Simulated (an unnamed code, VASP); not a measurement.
**InP in VASP and in the unnamed code**

```
In P
1.0
     4.20278    0.00000    0.00000
    -2.10139    3.63972    0.00000
     0.00000    0.00000   18.50848
In P
2 2
Direct
  0.33333 0.66667 0.27038
  0.66667 0.33333 0.54940
  0.66667 0.33333 0.24313
  0.00000 0.00000 0.52215
```

Alike in both runs: task single point; functional PBE; dispersion D3(BJ); k mesh 9 × 9 × 1; occupations gaussian, width 0.05 eV; no spin polarisation.

|  | VASP | unnamed code |
| --- | --- | --- |
| version | VASP 6.6.1 | unnamed code |
| potentials or method | VASP PAW PBE potentials, release 64 (In_d, P), cutoff 400 eV | scalar-relativistic, plane waves, PAW |
| valence electrons in the cell | 36 | 36 |

The unnamed code gave:

```
gap on the k mesh at the Fermi level (eV) : 0.21
least direct gap on the mesh (eV)         : 0.38
rms of the force components (eV/Å)        : 0.028
```

Task: Which values does VASP return?

Result: gap on the k mesh at the Fermi level (eV): 0.23; least direct gap on the mesh (eV): 0.38; rms of the force components (eV/Å): 0.028.

Time and hardware:

|  | VASP | unnamed code |
| --- | --- | --- |
| wall time | not given | 4.4 s |
| run on | 1 core | 1 thread |
| processor | Intel Xeon Platinum 8488C (Sapphire Rapids) | Intel Xeon 6975P-C (Granite Rapids) |
| launch command | `mpirun -np 1 vasp_std > vasp.out` | `dft run input.yaml --threads 1 --pin off --max-ram 3072MiB --backend cpu --events-out ev --progress --plain --runs-dir out` |

Each run was timed once on a host shared with other jobs, which can slow it. A run may also have computed things that aren't shown. The unnamed code was a development build. These times show the scale of the cost.
